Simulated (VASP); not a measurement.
Here is a VASP 6.6.1 calculation.

Contents of INCAR:

```
PREC     = Accurate       # precision mode
ENCUT    = 520            # plane-wave cutoff, eV
EDIFF    = 1E-7           # SCF threshold, eV
ISMEAR   = 0              # smearing method
SIGMA    = 0.1            # smearing width, eV
LREAL    = F              # projectors in reciprocal space
LASPH    = T              # aspherical terms in the spheres
NELM     = 100            # most SCF steps
ALGO     = Normal         # electronic algorithm
ISIF     = 2              # what is computed and relaxed
LWAVE    = F              # write WAVECAR
LCHARG   = F              # write CHGCAR
LDIPOL   = T            
IDIPOL   = 3            
DIPOL    = 0.5 0.5 0.337
GGA      = PE             # functional
IBRION   = 2              # ionic algorithm
NSW      = 36             # ionic steps
EDIFFG   = -0.025         # ionic threshold
```

Contents of KPOINTS:

```
Automatic mesh
0
Gamma
  10 7 1
```

Contents of POSCAR:

```
Ir4O
1.0
    2.7367600872      0.0000000000      0.0000000000
    0.0000000000      3.8703632323      0.0000000000
    0.0000000000      0.0000000000     19.4599433730
Ir O
4 1
Selective dynamics
Direct
    0.5000000000      0.5000000000      0.2055504440  F F F
    0.0000000000      0.0000000000      0.2758682254  F F F
    0.5000000000      0.5000000000      0.3454282605  F F F
    0.0000000000      0.0000000000      0.4090424736  F F F
    0.5000000000      0.5000000000      0.4491238912  F F T
```

Potentials or basis: VASP PAW PBE potentials, release 64 (Ir, O).

Launch:

```sh
$ cat potpaw_PBE.64/Ir/POTCAR potpaw_PBE.64/O/POTCAR > POTCAR
$ mpirun -np 1 vasp_std > vasp.out
```

**Question.** Estimate the energy gained by relaxing.

**Answer.** 0.5 meV/atom.

**Question.** What does it give for the band gap on the k mesh?

**Answer.** Zero (bands 21 and 22 overlap by 1.03 eV).

Step by step:
```csv
step,energy change (eV),largest force on free atoms (eV/Å),pressure (GPa)
1,0.0000,0.2866,-2.06
2,-0.0024,0.0539,-1.89
3,-0.0025,0.0007,-1.85
```

Caveat: spin-orbit coupling is left out, which moves the levels of the heavy elements.

Timing: the PBE relaxation behind this (5 atoms in its input) took 6.1 min (wall time) on one MPI rank of Intel Xeon Platinum 8488C (Sapphire Rapids). The host was shared with other jobs, which can slow a run.
